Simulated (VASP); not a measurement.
# CoO (Pm-3m) in VASP: notebook

The runs below take CoO through single point, with PBEsol-based global hybrid with 25 % exact exchange, PBE-based screened hybrid with 25 % exact exchange, PBEsol-based screened hybrid with 25 % exact exchange, PBE.

Program: VASP 6.6.1. These are calculated values, not measurements. Logs are shortened: lines on timing, memory, paths and dates and some standing lists are left out, and cuts for length are marked.

**1. The cell of the first run**

The structure is cubic, space group Pm-3m (No. 221). The conventional cell has a = 2.571 Å, b = 2.571 Å, c = 2.571 Å, α = 90.00°, β = 90.00°, γ = 90.00°. Co (site symmetry m-3m) has 8 O at 2.23 Å and 6 Co at 2.57 Å within 2.9 Å. Within 2.9 Å of O (site symmetry m-3m) lie 8 Co at 2.23 Å and 6 O at 2.57 Å.

**2. Single point, PBEsol-based global hybrid with 25 % exact exchange, collinear spin, ferromagnetic start**

POSCAR

```
CoO
1.0
    2.5705263100      0.0000000000      0.0000000000
    0.0000000000      2.5705263100      0.0000000000
    0.0000000000      0.0000000000      2.5705263100
Co O
1 1
Direct
    0.0000000000      0.0000000000      0.0000000000
    0.5000000000      0.5000000000      0.5000000000
```

INCAR.step1

```
SYSTEM = CoO
PREC = Accurate
ENCUT = 520
EDIFF = 1E-5
ISMEAR = -1
SIGMA = 0.05
LREAL = .False.
LASPH = .True.
NELM = 150
ALGO = Normal
ISIF = 2
LWAVE = .True.
LCHARG = .False.
ISPIN = 2
MAGMOM = 2 0
LORBIT = 11
LMAXMIX = 4
NBANDS = 18
GGA = PE
```

INCAR.step2

```
SYSTEM = CoO
PREC = Accurate
ENCUT = 520
EDIFF = 1E-6
ISMEAR = -1
SIGMA = 0.05
LREAL = .False.
LASPH = .True.
NELM = 150
ALGO = Normal
ISIF = 2
LWAVE = .False.
LCHARG = .False.
ISPIN = 2
MAGMOM = 2 0
LORBIT = 11
LMAXMIX = 4
GGA = PS
LHFCALC = .True.
AEXX = 0.25
PRECFOCK = Normal
NBANDS = 18
ISTART = 1
```

KPOINTS

```
Automatic mesh
0
Gamma
  5 5 5
  0 0 0
```

Potentials or basis: VASP PAW PBE potentials, release 64 (Co, O).

The run is started by

```console
$ cat potpaw_PBE.64/Co/POTCAR potpaw_PBE.64/O/POTCAR > POTCAR
$ cp INCAR.step1 INCAR
$ mpirun -np 1 vasp_std > vasp.out
$ cp INCAR.step2 INCAR
$ mpirun -np 1 vasp_std > vasp.out
```

OUTCAR:

```text
SYSTEM = CoO
   PREC = Accurate
   ENCUT = 520
   EDIFF = 1E-6
   ISMEAR = -1
   LREAL = .False.
   LASPH = .True.
   NELM = 150
   ISIF = 2
   ISPIN = 2
   LORBIT = 11
   GGA = PS
   LHFCALC = .True.
   AEXX = 0.25
   PRECFOCK = Normal
   ISTART = 1

 ion  position               nearest neighbor table
   1  0.000  0.000  0.000-   2 2.23   2 2.23   2 2.23   2 2.23   2 2.23   2 2.23   2 2.23   2 2.23

   2  0.500  0.500  0.500-   1 2.23   1 2.23   1 2.23   1 2.23   1 2.23   1 2.23   1 2.23   1 2.23

  LATTYP: Found a simple cubic cell.
 ALAT       =     2.5705263100

  Lattice vectors:

 A1 = (   2.5705263100,   0.0000000000,   0.0000000000)
 A2 = (   0.0000000000,   2.5705263100,   0.0000000000)
 A3 = (   0.0000000000,   0.0000000000,   2.5705263100)

Analysis of symmetry for initial positions (statically):
=====================================================================
 Subroutine PRICEL returns:
 Original cell was already a primitive cell.

 Routine SETGRP: Setting up the symmetry group for a
 simple cubic supercell.

 Subroutine GETGRP returns: Found 48 space group operations
 (whereof 48 operations were pure point group operations)
 out of a pool of 48 trial point group operations.

The static configuration has the point symmetry O_h .

Analysis of symmetry for dynamics (positions and initial velocities):
=====================================================================
 Subroutine PRICEL returns:
 Original cell was already a primitive cell.

 Routine SETGRP: Setting up the symmetry group for a
 simple cubic supercell.

 Subroutine GETGRP returns: Found 48 space group operations
 (whereof 48 operations were pure point group operations)
 out of a pool of 48 trial point group operations.

The dynamic configuration has the point symmetry O_h .

Analysis of structural, dynamic, and magnetic symmetry:
=====================================================================
 Subroutine PRICEL returns:
 Original cell was already a primitive cell.

 Routine SETGRP: Setting up the symmetry group for a
 simple cubic supercell.

 Subroutine GETGRP returns: Found 48 space group operations
 (whereof 48 operations were pure point group operations)
 out of a pool of 48 trial point group operations.

The overall configuration has the point symmetry O_h .

 Subroutine INISYM returns: Found 48 space group operations
 (whereof 48 operations are pure point group operations),
 and found     1 'primitive' translations

----------------------------------------------------------------------------------------

                                     Primitive cell

  volume of cell :      16.9850

  direct lattice vectors                    reciprocal lattice vectors
     2.570526310  0.000000000  0.000000000     0.389025390  0.000000000  0.000000000
     0.000000000  2.570526310  0.000000000     0.000000000  0.389025390  0.000000000
     0.000000000  0.000000000  2.570526310     0.000000000  0.000000000  0.389025390

  length of vectors
     2.570526310  2.570526310  2.570526310     0.389025390  0.389025390  0.389025390

  position of ions in fractional coordinates (direct lattice)
     0.000000000  0.000000000  0.000000000
     0.500000000  0.500000000  0.500000000

  ion indices of the primitive-cell ions
   primitive index   ion index
                 1           1
                 2           2

----------------------------------------------------------------------------------------

 KPOINTS: Automatic mesh

Automatic generation of k-mesh.
 Grid dimensions read from file:
 generate k-points for:    5    5    5

 Generating k-lattice:

  Cartesian coordinates                     Fractional coordinates (reciprocal lattice)
     0.077805078  0.000000000  0.000000000     0.200000000  0.000000000  0.000000000
     0.000000000  0.077805078  0.000000000     0.000000000  0.200000000  0.000000000
     0.000000000  0.000000000  0.077805078     0.000000000  0.000000000  0.200000000

  Length of vectors
     0.077805078  0.077805078  0.077805078

  Shift w.r.t. Gamma in fractional coordinates (k-lattice)
     0.000000000  0.000000000  0.000000000

 Subroutine IBZKPT returns following result:
 ===========================================

 Found     10 irreducible k-points:

 Following reciprocal coordinates:
            Coordinates               Weight
  0.000000  0.000000  0.000000      1.000000
  0.200000  0.000000  0.000000      6.000000
  0.400000  0.000000  0.000000      6.000000
  0.200000  0.200000  0.000000     12.000000
  0.400000  0.200000  0.000000     24.000000
  0.400000  0.400000  0.000000     12.000000
  0.200000  0.200000  0.200000      8.000000
  0.400000  0.200000  0.200000     24.000000
  0.400000  0.400000  0.200000     24.000000
  0.400000  0.400000  0.400000      8.000000
   k-points           NKPTS =     10   k-points in BZ     NKDIM =    125   number of bands    NBANDS=     18
   number of dos      NEDOS =    301   number of ions     NIONS =      2
   total plane-waves  NPLWV =   8000
   dimension x,y,z NGX =    20 NGY =   20 NGZ =   20
   dimension x,y,z NGXF=    40 NGYF=   40 NGZF=   40
   ions per type =               1   1
   NGX,Y,Z   is equivalent  to a cutoff of  12.93, 12.93, 12.93 a.u.
   NGXF,Y,Z  is equivalent  to a cutoff of  25.87, 25.87, 25.87 a.u.
 SYSTEM =  CoO
   PREC   = accura    normal or accurate (medium, high low for compatibility)
   ISTART =      1    job   : 0-new  1-cont  2-samecut
   ICHARG =      0    charge: 1-file 2-atom 10-const
   ISPIN  =      2    spin polarized calculation?
   LNONCOLLINEAR =      F non collinear calculations
   LSORBIT =      F    spin-orbit coupling
   LASPH  =      T    aspherical Exc in radial PAW
   ENCUT  =  520.0 eV  38.22 Ry    6.18 a.u.   4.78  4.78  4.78*2*pi/ulx,y,z
   NELM   =    150;   NELMIN=  2; NELMDL=  0     # of ELM steps
   EDIFF  = 0.1E-05   stopping-criterion for ELM
   LREAL  =      F    real-space projection
   EDIFFG = 0.1E-04   stopping-criterion for IOM
   NSW    =      0    number of steps for IOM
   IBRION =     -1    ionic relax: 0-MD 1-quasi-New 2-CG
   NFREE  =      0    steps in history (QN), initial steepest desc. (CG)
   ISIF   =      2    stress and relaxation
   ISYM   =      3    0-nonsym 1-usesym 2-fastsym
   POTIM  = 0.5000    time-step for ionic-motion
   TEBEG  =    0.0;   TEEND  =   0.0 temperature during run
   PSTRESS=    0.0 pullay stress
   NELECT =      15.0000    total number of electrons
   NUPDOWN=      -1.0000    fix difference up-down
   EMIN   =  10.00;   EMAX   =-10.00  energy-range for DOS
   EFERMI =   0.00;   METHOD = LEGACY
   ISMEAR =    -1;   SIGMA  =   0.05  broadening in eV -4-tet -1-fermi 0-gaus
   EFERMI_NEDOS =   21; number of points for ismear=-14 and -15
   IALGO  =     38    algorithm
   IMIX   =      1    mixing-type and parameters
     AMIX     =   0.40;   BMIX     =  1.00
     AMIX_MAG =   1.60;   BMIX_MAG =  1.00
  volume/ion in A,a.u.               =       8.49        57.31
  Fermi-wavevector in a.u.,A,eV,Ry     =   1.570664  2.968124 33.565360  2.466984
  Thomas-Fermi vector in A             =   2.672363
   LORBIT       =     11    0 simple, 1 ext, 2 COOP (PROOUT), +10 PAW based schemes
   GGA     = PS    functional components
   LHFCALC =     T    Hartree Fock is set to
   PRECFOCK=normal    Normal, Fast or Accurate (Low or Medium for compatibility)
   ENCUT4O =  -1.0   cutoff for four orbital integrals eV
   NKREDX  =     1    reduce k-point grid by
   NKREDY  =     1    reduce k-point grid by
   NKREDZ  =     1    reduce k-point grid by
   AEXX    =    0.2500 exact exchange contribution
   HFSCREEN=    0.0000 screening length (either q_TF or 0.3 A-1)
   HFSCREENC=   0.0000 screening length for correlation (either q_TF or 0.3 A-1)
   ENCUTFOCK=  -1.0 apply spherical cutoff to Coloumb kernel
   IVDW    =     0    specifies the selected vdW correction
   LEPSILON=     F    determine dielectric tensor
   LRPA    =     F    only Hartree local field effects (RPA)
 spin polarized calculation
  energy-cutoff  :      520.00
  volume of cell :       16.99
 maximum number of plane-waves:       462
 NGX is ok and might be reduce to    20

 number of electron      15.0000024 magnetization       3.0000000

 Free energy of the ion-electron system (eV)
  ---------------------------------------------------
  ext. energy  EPLUGINS =         0.00000000
  ---------------------------------------------------
  free energy    TOTEN  =       -20.33360350 eV

  energy without entropy =      -20.33360350  energy(sigma->0) =      -20.33360350

 E-fermi :   8.2744     XC(G=0): -10.5585

 val. band max:        7.2215252193   @ k =   0.4000   0.0000   0.0000
 cond. band min:      11.3336741142   @ k =   0.0000   0.0000   0.0000
 fundamental gap:      4.1121488949
 Fermi energy:         8.2744283763

 spin component 1

 k-point     1 :       0.0000    0.0000    0.0000
  band No.  band energies     occupation
      1     -14.2553      1.00000
      2       2.0445      1.00000
      3       2.0446      1.00000
      4       3.1841      1.00000
      5       3.1841      1.00000
      6       3.1841      1.00000
[... 186 lines left out ...]
      4      -0.0553      1.00000
      5       4.6755      1.00000
      6       4.6756      1.00000
[... 10 lines left out ...]
     17      48.4767      0.00000
     18      52.2470      0.00000
 Fermi energy:         8.2744283763

 spin component 2

 k-point     1 :       0.0000    0.0000    0.0000
  band No.  band energies     occupation
      1     -13.5985      1.00000
      2       3.7155      1.00000
      3       3.7160      1.00000
      4       6.1411      1.00000
      5       6.1412      1.00000
      6       6.1412      1.00000
[... 187 lines left out ...]
      5       6.8182      1.00000
      6       6.8188      1.00000
[... 10 lines left out ...]
     17      49.1428      0.00000
     18      51.1977      0.00000

------------------------ aborting loop because EDIFF is reached ----------------------------------------

  FORCE on cell =-STRESS in cart. coord.  units (eV):
  Direction    XX          YY          ZZ          XY          YZ          ZX
  --------------------------------------------------------------------------------------
  -------------------------------------------------------------------------------------
  Total        0.5234554      0.5234554      0.5234554     -0.0000000     -0.0000000      0.0000000
  in kB       49.3769284     49.3769284     49.3769284     -0.0000000     -0.0000000      0.0000000
  external PRESSURE =      49.3769284 kB  Pullay stress =       0.0000000 kB

 VOLUME and BASIS-vectors are now :
 -----------------------------------------------------------------------------
  energy-cutoff  :      520.00
  volume of cell :       16.99
      direct lattice vectors                 reciprocal lattice vectors
     2.570526310  0.000000000  0.000000000     0.389025390  0.000000000  0.000000000
     0.000000000  2.570526310  0.000000000     0.000000000  0.389025390  0.000000000
     0.000000000  0.000000000  2.570526310     0.000000000  0.000000000  0.389025390

 POSITION                                       TOTAL-FORCE (eV/Angst)
 -----------------------------------------------------------------------------------
      0.00000      0.00000      0.00000         0.000000      0.000000      0.000000
      1.28526      1.28526      1.28526         0.000000      0.000000      0.000000
 -----------------------------------------------------------------------------------
    total drift:                               -0.000000     -0.000000     -0.000000

  FREE ENERGIE OF THE ION-ELECTRON SYSTEM (eV)
  ---------------------------------------------------
  free  energy   TOTEN  =       -20.3336035013 eV

  energy  without entropy=      -20.3336035012  energy(sigma->0) =      -20.33360350

 total charge

# of ion       s       p       d       tot
------------------------------------------
    1        0.300   0.393   7.104   7.797
    2        1.562   3.467   0.000   5.029
--------------------------------------------------
tot          1.862   3.860   7.104  12.826

 magnetization (x)

# of ion       s       p       d       tot
------------------------------------------
    1        0.002   0.006   2.657   2.665
    2        0.027   0.263   0.000   0.289
--------------------------------------------------
tot          0.029   0.269   2.657   2.955
```

It took 13 min on 1 thread of Intel Xeon Platinum 8488C (Sapphire Rapids), shared host; peak memory 0.14 GiB.

Results:

| Quantity | Value |
| --- | --- |
| Free energy | -20.3336 eV |
| Pressure | 4.9 GPa |
| Band gap on the k mesh | 4.11 eV (least direct gap 4.47 eV) |
| Net moment | 3.00 μB per cell |
| Site moments | Co +2.67; O +0.29 μB |
| Valence electrons inside the program's atomic spheres | Co 7.80; O 5.03 |

Caveat: the k points lie up to 0.49 Å⁻¹ apart; the PAW data sets were made with another functional, which shifts forces and pressure a little; an odd mesh through Γ misses points on the zone boundary, where band edges can lie; a cell with one magnetic atom can't hold antiferromagnetic order, which such compounds often take.

**3. Single point, PBE-based screened hybrid with 25 % exact exchange, collinear spin, ferromagnetic start**

POSCAR is that of step 2.

INCAR.step1

```
SYSTEM = CoO
PREC     = Accurate       ! precision mode
ENCUT    = 520            ! plane-wave cutoff, eV
EDIFF    = 1E-5           ! SCF threshold, eV
ISMEAR   = -1             ! smearing method
SIGMA    = 0.05           ! smearing width, eV
LREAL    = .False.        ! projectors in reciprocal space
LASPH    = .True.         ! aspherical terms in the spheres
NELM     = 150            ! most SCF steps
ALGO     = Normal         ! electronic algorithm
ISIF     = 2              ! what is computed and relaxed
LWAVE    = .True.         ! write WAVECAR
LCHARG   = .False.        ! write CHGCAR
ISPIN    = 2              ! spin polarisation
MAGMOM   = 2 0            ! initial moments
LORBIT   = 11             ! projections on sites
LMAXMIX  = 4              ! l up to which the mixer works
NBANDS   = 18             ! bands
GGA      = PE             ! functional
```

INCAR.step2

```
SYSTEM = CoO
PREC     = Accurate       ! precision mode
ENCUT    = 520            ! plane-wave cutoff, eV
EDIFF    = 1E-7           ! SCF threshold, eV
ISMEAR   = -1             ! smearing method
SIGMA    = 0.05           ! smearing width, eV
LREAL    = .False.        ! projectors in reciprocal space
LASPH    = .True.         ! aspherical terms in the spheres
NELM     = 150            ! most SCF steps
ALGO     = Normal         ! electronic algorithm
ISIF     = 2              ! what is computed and relaxed
LWAVE    = .False.        ! write WAVECAR
LCHARG   = .False.        ! write CHGCAR
ISPIN    = 2              ! spin polarisation
MAGMOM   = 2 0            ! initial moments
LORBIT   = 11             ! projections on sites
LMAXMIX  = 4              ! l up to which the mixer works
GGA      = PE             ! functional
LHFCALC  = .True.         ! exact exchange
AEXX     = 0.25           ! exact-exchange fraction
HFSCREEN = 0.3            ! screening, 1/A
PRECFOCK = Normal       
NBANDS   = 18             ! bands
ISTART   = 1
```

KPOINTS

```
regular mesh
0
Gamma
  5 5 5
  0 0 0
```

Potentials or basis: VASP PAW PBE potentials, release 64 (Co, O).

The run is started by

```console
$ cat potpaw_PBE.64/Co/POTCAR potpaw_PBE.64/O/POTCAR > POTCAR
$ cp INCAR.step1 INCAR
$ mpirun -np 1 vasp_std > vasp.out
$ cp INCAR.step2 INCAR
$ mpirun -np 1 vasp_std > vasp.out
```

Run time: 12 min. Hardware: 1 thread of Intel Xeon Platinum 8488C (Sapphire Rapids), shared host; peak memory 0.23 GiB.

It converged, with:

```
Free energy                                           : -17.6793 eV
Pressure                                              : 13.3 GPa
Band gap on the k mesh                                : 3.15 eV (least direct gap 3.59 eV)
Net moment                                            : 3.00 μB per cell
Site moments                                          : Co +2.67; O +0.29 μB
Valence electrons inside the program's atomic spheres : Co 7.79; O 5.05
```

Levels at points of the mesh, in eV from the valence-band top:
Spin up:
```csv
k point,band 5,band 6,band 7,band 8,band 9,band 10,band 11,band 12,band 13,band 14
"(0.00, 0.00, 0.00)",-4.03,-4.03,-1.97,-1.97,-1.97,3.15,17.97,17.97,23.60,23.60
```
Spin down:
| k point | band 3 | band 4 | band 5 | band 6 | band 7 | band 8 | band 9 | band 10 |
| --- | --- | --- | --- | --- | --- | --- | --- | --- |
| (0.00, 0.00, 0.00) | -3.52 | -1.09 | -1.09 | -1.09 | 3.96 | 4.43 | 4.43 | 4.43 |

Caveat: the k points lie up to 0.49 Å⁻¹ apart; the PAW data sets were made with another functional, which shifts forces and pressure a little; an odd mesh through Γ misses points on the zone boundary, where band edges can lie; a cell with one magnetic atom can't hold antiferromagnetic order, which such compounds often take.

**4. Single point, PBEsol-based screened hybrid with 25 % exact exchange, collinear spin, ferromagnetic start**

POSCAR is that of step 3.

INCAR.step1

```
PREC = Accurate
ENCUT = 520
EDIFF = 1E-5
ISMEAR = -1
SIGMA = 0.05
LREAL = False
LASPH = True
NELM = 150
ALGO = Normal
ISIF = 2
LWAVE = True
ISPIN = 2
MAGMOM = 2 0
LORBIT = 11
LMAXMIX = 4
NBANDS = 18
GGA = PE
```

INCAR.step2

```
PREC = Accurate
ENCUT = 520
EDIFF = 1E-6
ISMEAR = -1
SIGMA = 0.05
LREAL = False
LASPH = True
NELM = 150
ALGO = Normal
ISIF = 2
LWAVE = False
LCHARG = True
ISPIN = 2
MAGMOM = 2 0
LORBIT = 11
LMAXMIX = 4
GGA = PS
LHFCALC = True
AEXX = 0.25
HFSCREEN = 0.207
PRECFOCK = Normal
LELF = True
LVHAR = True
NBANDS = 18
ISTART = 1
```

KPOINTS

```
Automatic mesh
0
Gamma
  5 5 5
```

The run is started by

```console
$ cat potpaw_PBE.64/Co/POTCAR potpaw_PBE.64/O/POTCAR > POTCAR
$ cp INCAR.step1 INCAR
$ mpirun -np 1 vasp_std > vasp.out
$ cp INCAR.step2 INCAR
$ mpirun -np 1 vasp_std > vasp.out
```

Wall time 11 min (1 thread of Intel Xeon Platinum 8488C (Sapphire Rapids), shared host); peak memory 0.24 GiB.

The run converged. Its results:

```yaml
Free_energy: -18.8766 eV
Pressure: 5.3 GPa
Band_gap_on_the_k_mesh: 3.33 eV (least direct gap 3.65 eV)
Net_moment: 3.00 μB per cell
Site_moments: Co +2.66; O +0.29 μB
Valence_electrons_inside_the_program's_atomic_spheres: Co 7.80; O 5.03
```

Levels at points of the mesh, in eV from the valence-band top:
Spin up:
```
           k point  band 7  band 8  band 9  band 10  band 11  band 12
(0.00, 0.00, 0.00)   -2.01   -2.01   -2.01     3.33    18.15    18.15
```
Spin down:
```
           k point  band 3  band 4  band 5  band 6  band 7  band 8  band 9  band 10
(0.00, 0.00, 0.00)   -3.48   -1.08   -1.08   -1.08    4.16    4.59    4.60     4.60
```

Caveat: the k points lie up to 0.49 Å⁻¹ apart; the PAW data sets were made with another functional, which shifts forces and pressure a little; an odd mesh through Γ misses points on the zone boundary, where band edges can lie; a cell with one magnetic atom can't hold antiferromagnetic order, which such compounds often take.

(Continued in part 2 of 2.)
